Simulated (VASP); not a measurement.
Input of a VASP 6.6.1 run:

Contents of INCAR:

```
PREC = Accurate
ENCUT = 520
EDIFF = 1E-6
ISMEAR = 0
SIGMA = 0.02
LREAL = F
LASPH = T
NELM = 60
ALGO = Normal
ISIF = 2
LWAVE = F
LCHARG = F
GGA = PE
IVDW = 12
NBANDS = 35
```

File KPOINTS:

```
Automatic mesh
0
Gamma
  12 12 2
```

File POSCAR:

```
WSe2
1.0
    3.2299860014      0.0010253537      0.0000000000
   -1.6140881152      2.8467924761      0.0000000000
    0.0000000000      0.0000000000     12.8181799593
W Se
2 4
Direct
    0.6669628365      0.3339888037      0.2499993853
    0.3330371635      0.6660111963      0.7500006147
    0.3347740239      0.6697723651      0.3819932923
    0.6652243320      0.3302238207      0.8819954905
    0.3347756680      0.6697761793      0.1180045095
    0.6652259761      0.3302276349      0.6180067077
```

Potentials or basis: VASP PAW PBE potentials, release 64 (W_sv, Se).

The run is started by

```bash
$ cat potpaw_PBE.64/W_sv/POTCAR potpaw_PBE.64/Se/POTCAR > POTCAR
$ mpirun -np 1 vasp_std > vasp.out
```

(1) Predict the dispersion energy per atom.

(2) Predict the band gap on the k mesh.

## Answers

(1) -0.480 eV.

(2) 0.89 eV (least direct gap 1.64 eV).

Caveat: spin-orbit coupling is left out, which moves the levels of the heavy elements.

Run time: the PBE+D3(BJ) single point behind this (6 atoms in its input) needed 10 min on one MPI rank of AMD EPYC 7R43 (Zen 3). The host was shared, so the time is rough.
